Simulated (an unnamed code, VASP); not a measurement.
## CdTe: VASP beside the unnamed code

The input INCAR:

```
SYSTEM = CdTe
ALGO     = Normal         ! electronic algorithm
EDIFF    = 1E-7           ! SCF threshold, eV
EDIFFG   = -0.002         ! ionic threshold
ENCUT    = 500            ! plane-wave cutoff, eV
GGA      = PE             ! functional
GGA_COMPAT= .FALSE.      
IBRION   = 2              ! ionic algorithm
ISIF     = 3              ! what is computed and relaxed
ISMEAR   = 0              ! smearing method
LASPH    = .TRUE.         ! aspherical terms in the spheres
LCHARG   = .FALSE.        ! write CHGCAR
LREAL    = .FALSE.        ! projectors in reciprocal space
LWAVE    = .FALSE.        ! write WAVECAR
NELM     = 120            ! most SCF steps
NELMIN   = 4            
NSW      = 100            ! ionic steps
PREC     = Accurate       ! precision mode
SIGMA    = 0.02           ! smearing width, eV
```

Contents of KPOINTS:

```
k-points
0
G
  8 8 8
  0 0 0
```

The input POSCAR:

```
CdTe
1.0
    0.0000000000      3.2405000000      3.2405000000
    3.2405000000      0.0000000000      3.2405000000
    3.2405000000      3.2405000000      0.0000000000
Cd Te
1 1
Direct
    0.0000000000      0.0000000000      0.0000000000
    0.2500000000      0.2500000000      0.2500000000
```

Input for the unnamed code:

```yaml
crystal:
  lattice:
    - [0.0, 3.2405, 3.2405]
    - [3.2405, 0.0, 3.2405]
    - [3.2405, 3.2405, 0.0]
  atoms:
    - { symbol: Cd, position: [0.0, 0.0, 0.0] }
    - { symbol: Te, position: [0.25, 0.25, 0.25] }
basis:
  ecutwfc: 420
kpoints:
  mp_grid: { grid: [8, 8, 8] }
hamiltonian:
  xc: pbe
  pseudopotentials: { kind: paw, paw: { folder: soft_1 } }
scf:
  occupations: { method: gaussian, width: 0.02 }
output:
  forces: true
  stress: true
  eigenvalues: true
  write_density: true
  write_potential: true
  elf: true
  volumetric_format: npy
relax:
  adjacent_minimum: "off"
  f_tol: 0.002
  max_steps: 80
  cell: { stress_tol: 0.02 }
```

Alike in both runs: task relaxation of cell and atoms; functional PBE; k mesh 8 × 8 × 8; occupations gaussian, width 0.02 eV; no spin polarisation.

```csv
,VASP,unnamed code
version,VASP 6.6.1,unnamed code
potentials or method,"VASP PAW PBE potentials, release 64 (Cd, Te)","scalar-relativistic, plane waves, PAW"
plane-wave cutoff (eV),500,420
valence electrons in the cell,18,36
```

The unnamed code gave:

| Item | Value |
| --- | --- |
| gap on the k mesh at the Fermi level, each at its own relaxed structure (eV) | 0.58 |
| relaxed volume (Å³/atom) | 36.25 |
| relaxed length of the cell vector where the two differ most in proportion (Å) | 4.680 |

Q: What did VASP give for the same quantities?

A: gap on the k mesh at the Fermi level, each at its own relaxed structure (eV): 0.58; relaxed volume (Å³/atom): 36.32; relaxed length of the cell vector where the two differ most in proportion (Å): 4.683.

VASP's potentials hold 18 valence electrons a cell and the unnamed code's 36, so a difference there can come from the potentials and not from the codes.

Spin-orbit coupling is off throughout.

Time and hardware:

- unnamed code: 17 s of wall time on 2 threads of an Intel Xeon Platinum 8375C (Ice Lake), started by `dft run input.yaml --threads 2 --pin off --max-ram 5120MiB --backend cpu --events-out ev --progress --plain --runs-dir out`.

Each time is that of a single run on a host shared with other jobs, which can slow it. The unnamed code's time covers its whole relaxation, of 5 steps. The unnamed code was a development build. These times show the scale of the cost.
